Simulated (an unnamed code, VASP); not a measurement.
**BaF2: VASP beside the unnamed code**

The input INCAR:

```
SYSTEM = BaF2
  PREC = Accurate
  ENCUT = 600
  EDIFF = 1E-6
  ISMEAR = 0
  SIGMA = 0.1
  LREAL = .FALSE.
  LASPH = .TRUE.
  NELM = 120
  ALGO = Normal
  ISIF = 2
  LWAVE = .FALSE.
  LCHARG = .FALSE.
  GGA = PE
  NBANDS = 60
  GGA_COMPAT = .FALSE.
```

KPOINTS

```
regular mesh
0
G
  4 4 2
  0 0 0
```

POSCAR

```
BaF2
1.0
    6.7135266200      0.0000000000      0.0000000000
    0.0000000000      4.0526089100      0.0000000000
    0.0000000000      0.0000000000      7.9785111900
Ba F
4 8
Direct
    0.2491609600      0.7500000000      0.1167905900
    0.2508390400      0.2500000000      0.6167905900
    0.7508390400      0.2500000000      0.8832094100
    0.7491609600      0.7500000000      0.3832094100
    0.0304082600      0.2500000000      0.3295860700
    0.6423202700      0.2500000000      0.5693078000
    0.9695917400      0.7500000000      0.6704139300
    0.3576797300      0.7500000000      0.4306922000
    0.4695917400      0.7500000000      0.8295860700
    0.8576797300      0.7500000000      0.0693078000
    0.1423202700      0.2500000000      0.9306922000
    0.5304082600      0.2500000000      0.1704139300
```

Input for the unnamed code:

```yaml
crystal:
  lattice:
    - [6.71352662, 0.0, 0.0]
    - [0.0, 4.05260891, 0.0]
    - [0.0, 0.0, 7.97851119]
  atoms:
    - { symbol: Ba, position: [0.24916096, 0.75, 0.11679059] }
    - { symbol: Ba, position: [0.25083904, 0.25, 0.61679059] }
    - { symbol: Ba, position: [0.75083904, 0.25, 0.88320941] }
    - { symbol: Ba, position: [0.74916096, 0.75, 0.38320941] }
    - { symbol: F, position: [0.03040826, 0.25, 0.32958607] }
    - { symbol: F, position: [0.64232027, 0.25, 0.5693078] }
    - { symbol: F, position: [0.96959174, 0.75, 0.67041393] }
    - { symbol: F, position: [0.35767973, 0.75, 0.4306922] }
    - { symbol: F, position: [0.46959174, 0.75, 0.82958607] }
    - { symbol: F, position: [0.85767973, 0.75, 0.0693078] }
    - { symbol: F, position: [0.14232027, 0.25, 0.9306922] }
    - { symbol: F, position: [0.53040826, 0.25, 0.17041393] }
basis:
  ecutwfc: 420
kpoints:
  mp_grid: { grid: [4, 4, 2] }
hamiltonian:
  xc: pbe
scf:
  occupations: { method: gaussian, width: 0.1 }
  lower_state_search: "off"
output:
  forces: true
  stress: true
  eigenvalues: true
```

Alike in both runs: task single point; functional PBE; k mesh 4 × 4 × 2; occupations gaussian, width 0.1 eV; no spin polarisation.

|  | VASP | unnamed code |
| --- | --- | --- |
| version | VASP 6.6.1 | unnamed code |
| potentials or method | VASP PAW PBE potentials, release 64 (Ba_sv, F), cutoff 600 eV | scalar-relativistic, plane waves, PAW |
| valence electrons in the cell | 96 | 96 |

```csv
,VASP,unnamed code,unnamed code less VASP
gap on the k mesh at the Fermi level (eV),7.04,7.07,+0.033
least direct gap on the mesh (eV),7.04,7.07,+0.033
pressure (GPa),2.0,1.0,-0.99
"traceless stress, the component that is largest in VASP (GPa)",0.08,0.19,+0.113
rms of the force components (eV/Å),0.013,0.031,+0.0176
```

Atom by atom the forces differ by 0.018 eV/Å (rms over components).

Neither program's run includes spin-orbit coupling.

Time and hardware:

- unnamed code: 15 s of wall time on 1 thread of an Intel Xeon Platinum 8488C (Sapphire Rapids), started by `dft run input.yaml --threads 1 --pin off --max-ram 2560MiB --backend cpu --events-out ev --progress --plain --runs-dir out`.

Each run was timed once on a shared host, so it is rough. A time includes anything else that the run computed. The unnamed code was a development build.
